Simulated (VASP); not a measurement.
# In (Fm-3m) in VASP: settings compared

The runs below take In through electric field gradients, with PBE, LDA, PBEsol, r2SCAN.

All numbers are computed with VASP 6.6.1; they aren't measurements. Logs are shortened: lines on timing, memory, paths and dates and some standing lists are left out, and cuts for length are marked.

## (1) The cell of the first run

It takes space group Fm-3m (No. 225, cubic). Conventional cell: a = 4.831 Å, b = 4.831 Å, c = 4.831 Å, α = 90.00°, β = 90.00°, γ = 90.00°. In (site symmetry m-3m) has 12 In at 3.42 Å within 4.5 Å.

## (2) Electric field gradients, PBE (volume scaled by 1.025)

Contents of INCAR:

```
SYSTEM = In
PREC = Accurate
ENCUT = 520
EDIFF = 1E-8
ISMEAR = -1
SIGMA = 0.05
LREAL = .FALSE.
LASPH = .TRUE.
NELM = 80
ALGO = Normal
ISIF = 2
LWAVE = .FALSE.
LCHARG = .FALSE.
GGA = PE
LEFG = .TRUE.
NBANDS = 12
```

Contents of KPOINTS:

```
regular mesh
0
G
  15 15 15
  0 0 0
```

Contents of POSCAR:

```
In
1.0
    0.0000000000      2.4154132613      2.4154132613
    2.4154132613      0.0000000000      2.4154132613
    2.4154132613      2.4154132613      0.0000000000
In
1
Direct
    0.0000000000      0.0000000000      0.0000000000
```

Potentials or basis: VASP PAW PBE potentials, release 64 (In_d).

Launch:

```bash
$ cat potpaw_PBE.64/In_d/POTCAR > POTCAR
$ mpirun -np 1 vasp_std > vasp.out
```

OUTCAR:

```text
SYSTEM = In
   PREC = Accurate
   ENCUT = 520
   EDIFF = 1E-8
   ISMEAR = -1
   LREAL = .FALSE.
   LASPH = .TRUE.
   NELM = 80
   ISIF = 2
   GGA = PE

 ion  position               nearest neighbor table
   1  0.000  0.000  0.000-

  LATTYP: Found a face centered cubic cell.
 ALAT       =     4.8308265226

  Lattice vectors:

 A1 = (   0.0000000000,   2.4154132613,   2.4154132613)
 A2 = (   2.4154132613,   0.0000000000,   2.4154132613)
 A3 = (   2.4154132613,   2.4154132613,   0.0000000000)

Analysis of symmetry for initial positions (statically):
=====================================================================
 Subroutine PRICEL returns:
 Original cell was already a primitive cell.

 Routine SETGRP: Setting up the symmetry group for a
 face centered cubic supercell.

 Subroutine GETGRP returns: Found 48 space group operations
 (whereof 48 operations were pure point group operations)
 out of a pool of 48 trial point group operations.

The static configuration has the point symmetry O_h .

Analysis of symmetry for dynamics (positions and initial velocities):
=====================================================================
 Subroutine PRICEL returns:
 Original cell was already a primitive cell.

 Routine SETGRP: Setting up the symmetry group for a
 face centered cubic supercell.

 Subroutine GETGRP returns: Found 48 space group operations
 (whereof 48 operations were pure point group operations)
 out of a pool of 48 trial point group operations.

The dynamic configuration has the point symmetry O_h .

 Subroutine INISYM returns: Found 48 space group operations
 (whereof 48 operations are pure point group operations),
 and found     1 'primitive' translations

----------------------------------------------------------------------------------------

                                     Primitive cell

  volume of cell :      28.1841

  direct lattice vectors                    reciprocal lattice vectors
     0.000000000  2.415413261  2.415413261    -0.207003914  0.207003914  0.207003914
     2.415413261  0.000000000  2.415413261     0.207003914 -0.207003914  0.207003914
     2.415413261  2.415413261  0.000000000     0.207003914  0.207003914 -0.207003914

  length of vectors
     3.415910193  3.415910193  3.415910193     0.358541297  0.358541297  0.358541297

  position of ions in fractional coordinates (direct lattice)
     0.000000000  0.000000000  0.000000000

  ion indices of the primitive-cell ions
   primitive index   ion index
                 1           1

----------------------------------------------------------------------------------------

 KPOINTS: regular mesh

Automatic generation of k-mesh.
 Grid dimensions read from file:
 generate k-points for:   15   15   15

 Generating k-lattice:

  Cartesian coordinates                     Fractional coordinates (reciprocal lattice)
    -0.013800261  0.013800261  0.013800261     0.066666667  0.000000000  0.000000000
     0.013800261 -0.013800261  0.013800261     0.000000000  0.066666667  0.000000000
     0.013800261  0.013800261 -0.013800261     0.000000000  0.000000000  0.066666667

  Length of vectors
     0.023902753  0.023902753  0.023902753

  Shift w.r.t. Gamma in fractional coordinates (k-lattice)
     0.000000000  0.000000000  0.000000000

 Subroutine IBZKPT returns following result:
 ===========================================

 Found    120 irreducible k-points:

 Following reciprocal coordinates:
            Coordinates               Weight
  0.000000  0.000000  0.000000      1.000000
  0.066667  0.000000  0.000000      8.000000
  0.133333  0.000000  0.000000      8.000000
  0.200000  0.000000  0.000000      8.000000
  0.266667  0.000000  0.000000      8.000000
  0.333333  0.000000  0.000000      8.000000
[... 16 lines left out ...]
  0.133333  0.133333  0.000000      6.000000
  0.200000  0.133333  0.000000     24.000000
 [... further k-points ...]
   k-points           NKPTS =    120   k-points in BZ     NKDIM =    120   number of bands    NBANDS=     12
   number of dos      NEDOS =    301   number of ions     NIONS =      1
   total plane-waves  NPLWV =  21952
   dimension x,y,z NGX =    28 NGY =   28 NGZ =   28
   dimension x,y,z NGXF=    56 NGYF=   56 NGZF=   56
   ions per type =               1
   NGX,Y,Z   is equivalent  to a cutoff of  13.63, 13.63, 13.63 a.u.
   NGXF,Y,Z  is equivalent  to a cutoff of  27.25, 27.25, 27.25 a.u.
 SYSTEM =  In
   PREC   = accura    normal or accurate (medium, high low for compatibility)
   ISTART =      0    job   : 0-new  1-cont  2-samecut
   ICHARG =      2    charge: 1-file 2-atom 10-const
   ISPIN  =      1    spin polarized calculation?
   LNONCOLLINEAR =      F non collinear calculations
   LSORBIT =      F    spin-orbit coupling
   LASPH  =      T    aspherical Exc in radial PAW
   ENCUT  =  520.0 eV  38.22 Ry    6.18 a.u.   6.35  6.35  6.35*2*pi/ulx,y,z
   NELM   =     80;   NELMIN=  2; NELMDL= -5     # of ELM steps
   EDIFF  = 0.1E-07   stopping-criterion for ELM
   LREAL  =      F    real-space projection
   EDIFFG = 0.1E-06   stopping-criterion for IOM
   NSW    =      0    number of steps for IOM
   IBRION =     -1    ionic relax: 0-MD 1-quasi-New 2-CG
   NFREE  =      0    steps in history (QN), initial steepest desc. (CG)
   ISIF   =      2    stress and relaxation
   ISYM   =      2    0-nonsym 1-usesym 2-fastsym
   POTIM  = 0.5000    time-step for ionic-motion
   TEBEG  =    0.0;   TEEND  =   0.0 temperature during run
   PSTRESS=    0.0 pullay stress
   NELECT =      13.0000    total number of electrons
   NUPDOWN=      -1.0000    fix difference up-down
   EMIN   =  10.00;   EMAX   =-10.00  energy-range for DOS
   EFERMI =   0.00;   METHOD = LEGACY
   ISMEAR =    -1;   SIGMA  =   0.05  broadening in eV -4-tet -1-fermi 0-gaus
   EFERMI_NEDOS =   21; number of points for ismear=-14 and -15
   IALGO  =     38    algorithm
   IMIX   =      4    mixing-type and parameters
     AMIX     =   0.40;   BMIX     =  1.00
     AMIX_MAG =   1.60;   BMIX_MAG =  1.00
  volume/ion in A,a.u.               =      28.18       190.20
  Fermi-wavevector in a.u.,A,eV,Ry     =   1.264895  2.390305 21.768771  1.599960
  Thomas-Fermi vector in A             =   2.398177
   LORBIT       =      0    0 simple, 1 ext, 2 COOP (PROOUT), +10 PAW based schemes
   GGA     = PE    functional components
   LHFCALC =     F    Hartree Fock is set to
   AEXX    =    0.0000 exact exchange contribution
   IVDW    =     0    specifies the selected vdW correction
   LEPSILON=     F    determine dielectric tensor
   LRPA    =     F    only Hartree local field effects (RPA)
 non-spin polarized calculation
  energy-cutoff  :      520.00
  volume of cell :       28.18
 maximum number of plane-waves:       770
 NGX is ok and might be reduce to    28
   NGX = 13   NGY = 13   NGZ = 13

 number of electron      12.9999998 magnetization

 Free energy of the ion-electron system (eV)
  ---------------------------------------------------
  ext. energy  EPLUGINS =         0.00000000
  ---------------------------------------------------
  free energy    TOTEN  =        -2.55886374 eV

  energy without entropy =       -2.55377118  energy(sigma->0) =       -2.55631746

 E-fermi :   6.6657     XC(G=0):  -9.9045

 val. band max:        6.6478521723   @ k =  -0.4667   0.4000   0.0667
 cond. band min:       6.6759022098   @ k =  -0.3333   0.4000   0.0667
 fundamental gap:      0.0280500375
 Fermi energy:         6.6657469673

 k-point     1 :       0.0000    0.0000    0.0000
  band No.  band energies     occupation
      1      -7.8581      2.00000
      2      -7.8581      2.00000
      3      -7.8581      2.00000
      4      -7.7190      2.00000
      5      -7.7190      2.00000
      6      -2.3392      2.00000
      7      16.6169      0.00000
      8      16.6169      0.00000
      9      16.6169      0.00000
     10      18.0637      0.00000
     11      20.0919      0.00000
     12      20.0919      0.00000

 k-point     2 :       0.0667    0.0000    0.0000
  band No.  band energies     occupation
      1      -7.8588      2.00000
      2      -7.8517      2.00000
      3      -7.8517      2.00000
      4      -7.7197      2.00000
      5      -7.7197      2.00000
      6      -2.2476      2.00000
      7      15.4745      0.00000
      8      16.4529      0.00000
      9      16.4529      0.00000
     10      17.8250      0.00000
     11      20.3737      0.00000
     12      20.3737      0.00000
[... 316 lines left out ...]
 k-point    24 :       0.2000    0.1333    0.0000
  band No.  band energies     occupation
      1      -7.8967      2.00000
      2      -7.7942      2.00000
      3      -7.7904      2.00000
      4      -7.7593      2.00000
      5      -7.6871      2.00000
      6      -1.5090      2.00000
      7      12.8402      0.00000
      8      14.0550      0.00000
      9      14.9756      0.00000
     10      16.6722      0.00000
     11      17.9129      0.00000
     12      22.3966      0.00000

 [... further k-points ...]
[... 5 lines left out ...]
  --------------------------------------------------------------------------------------
  -------------------------------------------------------------------------------------
  Total       -0.1446756     -0.1446756     -0.1446756     -0.0000000      0.0000000      0.0000000
  in kB       -8.2243512     -8.2243512     -8.2243512     -0.0000000      0.0000000      0.0000000
  external PRESSURE =      -8.2243512 kB  Pullay stress =       0.0000000 kB

 VOLUME and BASIS-vectors are now :
 -----------------------------------------------------------------------------
  energy-cutoff  :      520.00
  volume of cell :       28.18
      direct lattice vectors                 reciprocal lattice vectors
     0.000000000  2.415413261  2.415413261    -0.207003914  0.207003914  0.207003914
     2.415413261  0.000000000  2.415413261     0.207003914 -0.207003914  0.207003914
     2.415413261  2.415413261  0.000000000     0.207003914  0.207003914 -0.207003914

 POSITION                                       TOTAL-FORCE (eV/Angst)
 -----------------------------------------------------------------------------------
      0.00000      0.00000      0.00000         0.000000     -0.000000     -0.000000
 -----------------------------------------------------------------------------------
    total drift:                               -0.000000     -0.000000     -0.000000

  FREE ENERGIE OF THE ION-ELECTRON SYSTEM (eV)
  ---------------------------------------------------
  free  energy   TOTEN  =        -2.5588637414 eV

  energy  without entropy=       -2.5537711823  energy(sigma->0) =       -2.55631746

 Electric field gradients (V/A^2)
---------------------------------------------------------------------
 ion       V_xx      V_yy      V_zz      V_xy      V_xz      V_yz
---------------------------------------------------------------------
   1       0.000    -0.000    -0.000    -0.002    -0.002    -0.002
---------------------------------------------------------------------

 Electric field gradients after diagonalization (V/A^2)
 (convention: |V_zz| > |V_xx| > |V_yy|)
----------------------------------------------------------------------
 ion       V_xx      V_yy      V_zz     asymmetry (V_yy - V_xx)/ V_zz
----------------------------------------------------------------------
   1       0.002     0.002    -0.003       0.000
----------------------------------------------------------------------

           NMR quadrupolar parameters

 Cq : quadrupolar parameter    Cq=e*Q*V_zz/h
 eta: asymmetry parameters     (V_yy - V_xx)/ V_zz
 Q  : nuclear electric quadrupole moment in mb (millibarn)
----------------------------------------------------------------------
 ion       Cq(MHz)       eta       Q (mb)
----------------------------------------------------------------------
   1      -0.000       0.000       1.000
----------------------------------------------------------------------
```

Wall time 62 s (1 thread of Intel Xeon Platinum 8259CL at 2.50GHz (Skylake/Cascade Lake), shared host); peak memory 0.17 GiB.

What came out:

```
Free energy : -2.5589 eV
Pressure    : -0.8 GPa
```

Caveat: without QUAD_EFG the Cq values of the log hold for a quadrupole moment of 1 mb, not for the nuclei; spin-orbit coupling is left out, which moves the levels of the heavy elements.

## (3) Electric field gradients, PBE (volume scaled by 1.05)

Contents of INCAR:

```
SYSTEM = In
PREC = Accurate ; ENCUT = 520
EDIFF = 1E-8 ; ISMEAR = -1
SIGMA = 0.05 ; LREAL = .FALSE.
LASPH = .TRUE. ; NELM = 100
ALGO = Normal ; ISIF = 2
LWAVE = .FALSE. ; LCHARG = .FALSE.
GGA = PE ; LEFG = .TRUE.
NBANDS = 12
```

Contents of KPOINTS:

```
Automatic mesh
0
G
  15 15 15
  0 0 0
```

Contents of POSCAR:

```
In
1.0
    0.0000000000      2.4348932417      2.4348932417
    2.4348932417      0.0000000000      2.4348932417
    2.4348932417      2.4348932417      0.0000000000
In
1
Direct
    0.0000000000      0.0000000000      0.0000000000
```

Potentials or basis: VASP PAW PBE potentials, release 64 (In_d).

Launch:

```bash
$ cat potpaw_PBE.64/In_d/POTCAR > POTCAR
$ mpirun -np 1 vasp_std > vasp.out
```

OUTCAR:

```text
SYSTEM = In
   PREC = Accurate
   ENCUT = 520
   EDIFF = 1E-8
   ISMEAR = -1
   LREAL = .FALSE.
   LASPH = .TRUE.
   NELM = 100
   ISIF = 2
   GGA = PE

 ion  position               nearest neighbor table
   1  0.000  0.000  0.000-

  LATTYP: Found a face centered cubic cell.
 ALAT       =     4.8697864834

  Lattice vectors:

 A1 = (   0.0000000000,   2.4348932417,   2.4348932417)
 A2 = (   2.4348932417,   0.0000000000,   2.4348932417)
 A3 = (   2.4348932417,   2.4348932417,   0.0000000000)

Analysis of symmetry for initial positions (statically):
=====================================================================
 Subroutine PRICEL returns:
 Original cell was already a primitive cell.

 Routine SETGRP: Setting up the symmetry group for a
 face centered cubic supercell.

[... 541 lines left out ...]
  external PRESSURE =     -15.1084368 kB  Pullay stress =       0.0000000 kB

 VOLUME and BASIS-vectors are now :
 -----------------------------------------------------------------------------
  energy-cutoff  :      520.00
  volume of cell :       28.87
      direct lattice vectors                 reciprocal lattice vectors
     0.000000000  2.434893242  2.434893242    -0.205347812  0.205347812  0.205347812
     2.434893242  0.000000000  2.434893242     0.205347812 -0.205347812  0.205347812
     2.434893242  2.434893242  0.000000000     0.205347812  0.205347812 -0.205347812

 POSITION                                       TOTAL-FORCE (eV/Angst)
 -----------------------------------------------------------------------------------
      0.00000      0.00000      0.00000         0.000000      0.000000     -0.000000
 -----------------------------------------------------------------------------------
    total drift:                               -0.000000     -0.000000     -0.000000

  FREE ENERGIE OF THE ION-ELECTRON SYSTEM (eV)
  ---------------------------------------------------
  free  energy   TOTEN  =        -2.5540903657 eV

  energy  without entropy=       -2.5491487068  energy(sigma->0) =       -2.55161954

 Electric field gradients (V/A^2)
---------------------------------------------------------------------
 ion       V_xx      V_yy      V_zz      V_xy      V_xz      V_yz
---------------------------------------------------------------------
   1       0.000     0.000    -0.000    -0.002    -0.002    -0.002
---------------------------------------------------------------------

 Electric field gradients after diagonalization (V/A^2)
 (convention: |V_zz| > |V_xx| > |V_yy|)
----------------------------------------------------------------------
 ion       V_xx      V_yy      V_zz     asymmetry (V_yy - V_xx)/ V_zz
----------------------------------------------------------------------
   1       0.002     0.002    -0.003       0.000
----------------------------------------------------------------------

           NMR quadrupolar parameters

 Cq : quadrupolar parameter    Cq=e*Q*V_zz/h
 eta: asymmetry parameters     (V_yy - V_xx)/ V_zz
 Q  : nuclear electric quadrupole moment in mb (millibarn)
----------------------------------------------------------------------
 ion       Cq(MHz)       eta       Q (mb)
----------------------------------------------------------------------
   1      -0.000       0.000       1.000
----------------------------------------------------------------------
```

stdout:

```text
POSCAR found type information on POSCAR In
 POSCAR found :  1 types and       1 ions
 scaLAPACK will be used
 LDA part: xc-table for (Slater+PW92), standard interpolation
 POSCAR, INCAR and KPOINTS ok, starting setup
 FFT: planning ... GRIDC
 FFT: planning ... GRID_SOFT
 FFT: planning ... GRID
 WAVECAR not read
 entering main loop
ion   1
```

Run time: 62 s. Hardware: 1 thread of Intel Xeon Platinum 8259CL at 2.50GHz (Skylake/Cascade Lake), shared host; peak memory 0.18 GiB.

Results:

```
Free energy : -2.5541 eV
Pressure    : -1.5 GPa
```

Levels at points of the mesh, in eV from the Fermi level:
| k point | band 4 | band 5 | band 6 | band 7 | band 8 | band 9 |
| --- | --- | --- | --- | --- | --- | --- |
| (0.00, 0.00, 0.00) | -14.37 | -14.37 | -8.85 | 9.75 | 9.75 | 9.75 |

Caveat: without QUAD_EFG the Cq values of the log hold for a quadrupole moment of 1 mb, not for the nuclei; spin-orbit coupling is left out, which moves the levels of the heavy elements.

(Continued in part 2 of 3.)
